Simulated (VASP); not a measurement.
Input of a VASP 6.6.1 run:

Contents of INCAR:

```
ALGO = Normal
DIPOL = 0.5 0.5 0.298
EDIFF = 1E-6
ENCUT = 400
GGA = PE
GGA_COMPAT = F
IDIPOL = 3
ISIF = 2
ISMEAR = 0
ISPIN = 2
IVDW = 12
LASPH = T
LCHARG = F
LDIPOL = T
LORBIT = 11
LREAL = F
LWAVE = F
MAGMOM = 0 0 0 0 0 0 0 0 0 0 0 0 1
NBANDS = 44
NELM = 200
NELMDL = -8
PREC = Accurate
SIGMA = 0.05
```

KPOINTS

```
k-points
0
Gamma
  4 5 1
```

Contents of POSCAR:

```
Si12Cl
1.0
    7.6666885535      0.0000000000      0.0000000000
    0.0000000000      5.4211674654      0.0000000000
    0.0000000000      0.0000000000     20.7877550826
Si Cl
12 1
Direct
    0.2500000000      0.0000000000      0.1924209701
    0.7500000000      0.0000000000      0.1924209701
    0.0000000000      0.2500000000      0.1924209701
    0.5000000000      0.2500000000      0.1924209701
    0.0000000000      0.5038841154      0.2822006338
    0.5000000000      0.5038841154      0.2822006338
    0.2500000000      0.7461158846      0.2822006338
    0.7500000000      0.7461158846      0.2822006338
    0.2500000000      0.0086034078      0.3698213228
    0.7500000000      0.0086034078      0.3698213228
    0.0000000000      0.2413965922      0.3698213228
    0.5000000000      0.2413965922      0.3698213228
    0.5000000000      0.0086034078      0.4900844291
```

Potentials or basis: VASP PAW PBE potentials, release 64 (Si, Cl).

Run with:

```bash
$ cat potpaw_PBE.64/Si/POTCAR potpaw_PBE.64/Cl/POTCAR > POTCAR
$ mpirun -np 1 vasp_std > vasp.out
```

Estimate the largest force.

0.889 eV/Å.

What does it give for the net moment?

0.00 μB per cell.

Predict the dispersion energy per atom.

-0.243 eV.

Forces on the atoms (eV/Å):
```
Si  -0.121  0.451 -0.005
Si   0.121  0.451 -0.005
Si   0.000 -0.551 -0.114
Si   0.000 -0.394  0.095
Si   0.000 -0.163 -0.008
Si   0.000  0.202 -0.106
Si  -0.006 -0.006 -0.079
Si   0.006 -0.006 -0.079
Si   0.230  0.045  0.168
Si  -0.230  0.045  0.168
Si   0.000  0.089  0.332
Si   0.000 -0.436  0.480
Cl   0.000  0.273 -0.846
```

The PBE+D3(BJ) single point behind this (13 atoms in its input) took 62 min of wall time on one MPI rank of Intel Xeon 8259CL. The host was shared with other jobs.
